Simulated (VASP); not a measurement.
Runs of VASP 6.6.1 on Cu. The structure is that of space group Fm-3m (No. 225), or close to it. The cells are those of the table. 

| task | cell | gap on the mesh (eV) | pressure (GPa) |
| --- | --- | --- | --- |
| single point | a = 2.446 Å, angles 60.0°, 1 atom | none | 11.9 |
| single point | a = 2.412 Å, angles 60.0°, 1 atom | none | (a) |
| relaxation of cell and atoms | relaxed to 22 GPa from a = 2.446 Å, angles 60.0°, 1 atom | none | 22.0 |
| relaxation of cell and atoms | relaxed to 5 GPa from a = 2.488 Å, angles 60.0°, 1 atom | none | 5.0 |

Alike in all rows: level LDA; potentials or basis VASP PAW LDA potentials, release 64 (Cu); no spin polarisation; k mesh 20 × 20 × 20; cutoff (eV) 600; smearing fermi-dirac 0.15 eV.

Task: Estimate the missing entries.

Result: (a) 23.0.

Caveats: the cell stands under pressure (at least some runs); the cell is relaxed towards a set pressure, so the run minimises the enthalpy, not the energy (at least some runs).

A gap of «none» marks levels without a gap at the run's occupations.

Wall times: LDA single point (2 runs), 26 to 54 s each; LDA cell relaxation (2 runs), 49 to 66 s each. They ran on one MPI rank of Intel Xeon 8481C. Launch command: `mpirun -np 1 vasp_std > vasp.out`. The times give a sense of scale, and aren't a controlled comparison. The hosts were shared with other jobs, which can slow a run.
